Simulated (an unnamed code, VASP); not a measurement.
**Ti2BeO3 in VASP and in the unnamed code**

The input INCAR:

```
SYSTEM = Ti2BeO3
ALGO = Normal ; EDIFF = 1E-7
EDIFFG = -0.04 ; ENCUT = 600
GGA = PE ; IBRION = 2
ISIF = 3 ; ISMEAR = 0
LASPH = .True. ; LCHARG = .False.
LREAL = .False. ; LWAVE = .False.
NELM = 60 ; NSW = 90
PREC = Accurate ; SIGMA = 0.1
```

File KPOINTS:

```
k-points
0
Gamma
  6 6 6
  0 0 0
```

Contents of POSCAR:

```
Ti2BeO3
1.0
    4.7977086612      0.0000000000      0.0000000000
   -2.3988543306      4.1549375805      0.0000000000
    0.0000000000      0.0000000000      2.9214105965
Ti Be O
2 1 3
Direct
    0.3333333333      0.6666666667      0.0000000000
    0.6666666667      0.3333333333      0.0000000000
    0.0000000000      0.0000000000      0.0000000000
    0.5000000000      0.0000000000      0.5000000000
    0.5000000000      0.5000000000      0.5000000000
    0.0000000000      0.5000000000      0.5000000000
```

Input for the unnamed code:

```yaml
crystal:
  lattice:
    - [4.7977086612, 0.0, 0.0]
    - [-2.3988543306, 4.1549375805, 0.0]
    - [0.0, 0.0, 2.9214105965]
  atoms:
    - { symbol: Ti, position: [0.3333333333, 0.6666666667, 0.0] }
    - { symbol: Ti, position: [0.6666666667, 0.3333333333, 0.0] }
    - { symbol: Be, position: [0.0, 0.0, 0.0] }
    - { symbol: O, position: [0.5, 0.0, 0.5] }
    - { symbol: O, position: [0.5, 0.5, 0.5] }
    - { symbol: O, position: [0.0, 0.5, 0.5] }
basis:
  ecutwfc: 420
kpoints:
  mp_grid: { grid: [6, 6, 6] }
hamiltonian:
  xc: pbe
scf:
  occupations: { method: gaussian, width: 0.1 }
  lower_state_search: "off"
output:
  forces: true
  stress: true
  eigenvalues: true
relax:
  adjacent_minimum: "off"
  f_tol: 0.04
  max_steps: 70
  cell: { stress_tol: 0.4 }
```

Alike in both runs: task relaxation of cell and atoms; functional PBE; k mesh 6 × 6 × 6; occupations gaussian, width 0.1 eV; no spin polarisation.

|  | VASP | unnamed code |
| --- | --- | --- |
| version | VASP 6.6.1 | unnamed code |
| potentials or method | VASP PAW PBE potentials, release 64 (Ti_sv, Be, O), cutoff 600 eV | scalar-relativistic, plane waves, PAW |
| valence electrons in the cell | 44 | 44 |

```csv
,VASP,unnamed code,unnamed code less VASP
"gap on the k mesh at the Fermi level, each at its own relaxed structure (eV)",none,none,-
relaxed volume (Å³/atom),11.19,11.15,-0.037
relaxed length of the cell vector where the two differ most in proportion (Å),5.395,5.382,-0.0130
```

A gap of «none» marks a metal or a gap that the smearing closes.

Noted on VASP's run: the volume moved by over 15 %.

Cost of the runs:

|  | VASP | unnamed code |
| --- | --- | --- |
| wall time | not given | 43 s |
| run on | 1 core | 1 thread |
| processor | Intel Xeon 8259CL | Arm Neoverse V2 |
| launch command | `mpirun -np 1 vasp_std > vasp.out` | `dft run input.yaml --threads 1 --pin off --max-ram 2560MiB --backend cpu --events-out ev --progress --plain --runs-dir out` |

Each run was timed once on a shared host, so it is rough. The unnamed code's time covers its whole relaxation, of 13 steps. The unnamed code was a development build. These times show the scale of the cost.
